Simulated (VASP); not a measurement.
# InSb (R3m) in VASP: a series of runs, part 2 of 2

VASP 6.6.1.

### Step 3. Single point, HSE06 (epitaxial 111 strain +1.0%)

Input file POSCAR:

```
InSb
1.0
   -0.0364404643      3.2758676834      3.2758676834
    3.2758676834     -0.0364404643      3.2758676834
    3.2758676834      3.2758676834     -0.0364404643
In Sb
1 1
Direct
   -0.0009524052     -0.0009524052     -0.0009524052
    0.2509524052      0.2509524052      0.2509524052
```

Input file INCAR.step1:

```
PREC     = Accurate       # precision mode
ENCUT    = 520            # plane-wave cutoff, eV
EDIFF    = 1E-5           # SCF threshold, eV
ISMEAR   = -1             # smearing method
SIGMA    = 0.02           # smearing width, eV
LREAL    = False          # projectors in reciprocal space
LASPH    = True           # aspherical terms in the spheres
NELM     = 100            # most SCF steps
ALGO     = Normal         # electronic algorithm
ISIF     = 2              # what is computed and relaxed
LWAVE    = True           # write WAVECAR
LCHARG   = False          # write CHGCAR
GGA      = PE             # functional
NBANDS   = 16             # bands
```

Input file INCAR.step2:

```
PREC     = Accurate       # precision mode
ENCUT    = 520            # plane-wave cutoff, eV
EDIFF    = 1E-7           # SCF threshold, eV
ISMEAR   = -1             # smearing method
SIGMA    = 0.02           # smearing width, eV
LREAL    = False          # projectors in reciprocal space
LASPH    = True           # aspherical terms in the spheres
NELM     = 100            # most SCF steps
ALGO     = Normal         # electronic algorithm
ISIF     = 2              # what is computed and relaxed
LWAVE    = False          # write WAVECAR
LCHARG   = False          # write CHGCAR
GGA      = PE             # functional
LHFCALC  = True           # exact exchange
HFSCREEN = 0.2079         # screening, 1/A
PRECFOCK = Normal       
ISTART   = 1            
NBANDS   = 16             # bands
```

Input file KPOINTS:

```
regular mesh
0
Gamma
  4 4 4
```

Potentials or basis: VASP PAW PBE potentials, release 64 (In_d, Sb).

On the command line:

```
$ cat potpaw_PBE.64/In_d/POTCAR potpaw_PBE.64/Sb/POTCAR > POTCAR
$ cp INCAR.step1 INCAR
$ mpirun -np 1 vasp_std > vasp.out
$ cp INCAR.step2 INCAR
$ mpirun -np 1 vasp_std > vasp.out
```

OUTCAR:

```text
PREC = Accurate
   ENCUT = 520
   EDIFF = 1E-7
   ISMEAR = -1
   LREAL = False
   LASPH = True
   NELM = 100
   ISIF = 2
   GGA = PE
   LHFCALC = True
   HFSCREEN = 0.2079
   PRECFOCK = Normal
   ISTART = 1

 ion  position               nearest neighbor table
   1  0.999  0.999  0.999-   2 2.84   2 2.86   2 2.86   2 2.86
   2  0.251  0.251  0.251-   1 2.84   1 2.86   1 2.86   1 2.86

  LATTYP: Found a trigonal (rhomboedric) cell.
 ALAT       =     4.6329198208
 COS(alpha) =     0.4888458426

  Lattice vectors:

 A1 = (  -0.0364404643,   3.2758676834,   3.2758676834)
 A2 = (   3.2758676834,  -0.0364404643,   3.2758676834)
 A3 = (   3.2758676834,   3.2758676834,  -0.0364404643)

Analysis of symmetry for initial positions (statically):
=====================================================================
 Subroutine PRICEL returns:
 Original cell was already a primitive cell.

 Routine SETGRP: Setting up the symmetry group for a
 trigonal (rhombohedral) supercell.

 Subroutine GETGRP returns: Found  6 space group operations
 (whereof  6 operations were pure point group operations)
 out of a pool of 12 trial point group operations.

The static configuration has the point symmetry C_3v.

Analysis of symmetry for dynamics (positions and initial velocities):
=====================================================================
 Subroutine PRICEL returns:
 Original cell was already a primitive cell.

 Routine SETGRP: Setting up the symmetry group for a
 trigonal (rhombohedral) supercell.

 Subroutine GETGRP returns: Found  6 space group operations
 (whereof  6 operations were pure point group operations)
 out of a pool of 12 trial point group operations.

The dynamic configuration has the point symmetry C_3v.

 Subroutine INISYM returns: Found  6 space group operations
 (whereof  6 operations are pure point group operations),
 and found     1 'primitive' translations

----------------------------------------------------------------------------------------

                                     Primitive cell

  volume of cell :      71.4818

  direct lattice vectors                    reciprocal lattice vectors
    -0.036440464  3.275867683  3.275867683    -0.150107854  0.151796424  0.151796424
     3.275867683 -0.036440464  3.275867683     0.151796424 -0.150107854  0.151796424
     3.275867683  3.275867683 -0.036440464     0.151796424  0.151796424 -0.150107854

  length of vectors
     4.632919821  4.632919821  4.632919821     0.261947851  0.261947851  0.261947851

  position of ions in fractional coordinates (direct lattice)
     0.999047595  0.999047595  0.999047595
     0.250952405  0.250952405  0.250952405

  ion indices of the primitive-cell ions
   primitive index   ion index
                 1           1
                 2           2

----------------------------------------------------------------------------------------

 KPOINTS: regular mesh

Automatic generation of k-mesh.
[... 29 lines left out ...]
  0.500000  0.500000 -0.000000      3.000000
  0.250000  0.250000  0.250000      2.000000
  0.500000  0.250000  0.250000      6.000000
 -0.250000  0.250000  0.250000      6.000000
  0.500000  0.500000  0.250000      6.000000
 -0.250000  0.500000  0.250000      6.000000
  0.500000  0.500000  0.500000      1.000000
   k-points           NKPTS =     13   k-points in BZ     NKDIM =     64   number of bands    NBANDS=     16
   number of dos      NEDOS =    301   number of ions     NIONS =      2
   total plane-waves  NPLWV =  46656
   dimension x,y,z NGX =    36 NGY =   36 NGZ =   36
   dimension x,y,z NGXF=    72 NGYF=   72 NGZF=   72
   ions per type =               1   1
   NGX,Y,Z   is equivalent  to a cutoff of  12.92, 12.92, 12.92 a.u.
   NGXF,Y,Z  is equivalent  to a cutoff of  25.84, 25.84, 25.84 a.u.
 SYSTEM =  unknown system
   PREC   = accura    normal or accurate (medium, high low for compatibility)
   ISTART =      1    job   : 0-new  1-cont  2-samecut
   ICHARG =      0    charge: 1-file 2-atom 10-const
   ISPIN  =      1    spin polarized calculation?
   LNONCOLLINEAR =      F non collinear calculations
   LSORBIT =      F    spin-orbit coupling
   LASPH  =      T    aspherical Exc in radial PAW
   ENCUT  =  520.0 eV  38.22 Ry    6.18 a.u.   8.61  8.61  8.61*2*pi/ulx,y,z
   NELM   =    100;   NELMIN=  2; NELMDL=  0     # of ELM steps
   EDIFF  = 0.1E-06   stopping-criterion for ELM
   LREAL  =      F    real-space projection
   EDIFFG = 0.1E-05   stopping-criterion for IOM
   NSW    =      0    number of steps for IOM
   IBRION =     -1    ionic relax: 0-MD 1-quasi-New 2-CG
   NFREE  =      0    steps in history (QN), initial steepest desc. (CG)
   ISIF   =      2    stress and relaxation
   ISYM   =      3    0-nonsym 1-usesym 2-fastsym
   POTIM  = 0.5000    time-step for ionic-motion
   TEBEG  =    0.0;   TEEND  =   0.0 temperature during run
   PSTRESS=    0.0 pullay stress
   NELECT =      18.0000    total number of electrons
   NUPDOWN=      -1.0000    fix difference up-down
   EMIN   =  10.00;   EMAX   =-10.00  energy-range for DOS
   EFERMI =   0.00;   METHOD = LEGACY
   ISMEAR =    -1;   SIGMA  =   0.02  broadening in eV -4-tet -1-fermi 0-gaus
   EFERMI_NEDOS =   21; number of points for ismear=-14 and -15
   IALGO  =     38    algorithm
   IMIX   =      1    mixing-type and parameters
     AMIX     =   0.40;   BMIX     =  1.00
     AMIX_MAG =   1.60;   BMIX_MAG =  1.00
  volume/ion in A,a.u.               =      35.74       241.19
  Fermi-wavevector in a.u.,A,eV,Ry     =   1.033794  1.953587 14.540942  1.068729
  Thomas-Fermi vector in A             =   2.168058
   LORBIT       =      0    0 simple, 1 ext, 2 COOP (PROOUT), +10 PAW based schemes
   GGA     = PE    functional components
   LHFCALC =     T    Hartree Fock is set to
   PRECFOCK=normal    Normal, Fast or Accurate (Low or Medium for compatibility)
   ENCUT4O =  -1.0   cutoff for four orbital integrals eV
   NKREDX  =     1    reduce k-point grid by
   NKREDY  =     1    reduce k-point grid by
   NKREDZ  =     1    reduce k-point grid by
   AEXX    =    0.2500 exact exchange contribution
   HFSCREEN=    0.2079 screening length (either q_TF or 0.3 A-1)
   HFSCREENC=   0.2079 screening length for correlation (either q_TF or 0.3 A-1)
   ENCUTFOCK=  -1.0 apply spherical cutoff to Coloumb kernel
   IVDW    =     0    specifies the selected vdW correction
   LEPSILON=     F    determine dielectric tensor
   LRPA    =     F    only Hartree local field effects (RPA)
 non-spin polarized calculation
  energy-cutoff  :      520.00
  volume of cell :       71.48
 maximum number of plane-waves:      1934
 NGX is ok and might be reduce to    36
  NGX = 28; NGY = 28; NGZ = 28

 number of electron      18.0000004 magnetization

 Free energy of the ion-electron system (eV)
  ---------------------------------------------------
  ext. energy  EPLUGINS =         0.00000000
  ---------------------------------------------------
  free energy    TOTEN  =        -8.33204543 eV

  energy without entropy =       -8.33196955  energy(sigma->0) =       -8.33200749

 E-fermi :   4.3601     XC(G=0):  -7.0799

 val. band max:        4.2696602573   @ k =   0.0000   0.0000   0.0000
 cond. band min:       4.4502412440   @ k =   0.0000   0.0000   0.0000
 fundamental gap:      0.1805809867
 Fermi energy:         4.3601182690

 k-point     1 :       0.0000    0.0000    0.0000
  band No.  band energies     occupation
      1     -12.1019      2.00000
      2     -12.1010      2.00000
      3     -12.1010      2.00000
      4     -12.0244      2.00000
      5     -12.0244      2.00000
      6      -7.1704      2.00000
[... 224 lines left out ...]
      3     -12.0845      2.00000
      4     -12.0226      2.00000
      5     -12.0226      2.00000
      6      -5.7310      2.00000
[... 8 lines left out ...]
     15      14.2898      0.00000
     16      14.2898      0.00000

------------------------ aborting loop because EDIFF is reached ----------------------------------------

  FORCE on cell =-STRESS in cart. coord.  units (eV):
  Direction    XX          YY          ZZ          XY          YZ          ZX
  --------------------------------------------------------------------------------------
  -------------------------------------------------------------------------------------
  Total       -0.4712578     -0.4712578     -0.4712578      0.1083708      0.1083708      0.1083708
  in kB      -10.5626679    -10.5626679    -10.5626679      2.4289978      2.4289978      2.4289978
  external PRESSURE =     -10.5626679 kB  Pullay stress =       0.0000000 kB

 VOLUME and BASIS-vectors are now :
 -----------------------------------------------------------------------------
  energy-cutoff  :      520.00
  volume of cell :       71.48
      direct lattice vectors                 reciprocal lattice vectors
    -0.036440464  3.275867683  3.275867683    -0.150107854  0.151796424  0.151796424
     3.275867683 -0.036440464  3.275867683     0.151796424 -0.150107854  0.151796424
     3.275867683  3.275867683 -0.036440464     0.151796424  0.151796424 -0.150107854

 POSITION                                       TOTAL-FORCE (eV/Angst)
 -----------------------------------------------------------------------------------
      6.50909      6.50909      6.50909         0.011246      0.011246      0.011246
      1.63503      1.63503      1.63503        -0.011246     -0.011246     -0.011246
 -----------------------------------------------------------------------------------
    total drift:                                0.000358      0.000360      0.000356

  FREE ENERGIE OF THE ION-ELECTRON SYSTEM (eV)
  ---------------------------------------------------
  free  energy   TOTEN  =        -8.3320454327 eV

  energy  without entropy=       -8.3319695454  energy(sigma->0) =       -8.33200749
```

It took 42 min on 1 thread of Intel Xeon 8259CL, shared host; peak memory 0.33 GiB.

Results:

```
Free energy            : -8.3320 eV
Pressure               : -1.1 GPa
Largest force          : 0.019 eV/Å
Band gap on the k mesh : 0.18 eV
```

Forces on the atoms (eV/Å):
```
In   0.011  0.011  0.011
Sb  -0.011 -0.011 -0.011
```

Caveat: the cell differs from its parent crystal (epitaxial 111 strain +1.0%); the PAW data sets were made with another functional, which shifts forces and pressure a little; spin-orbit coupling is left out, which moves the levels of the heavy elements.
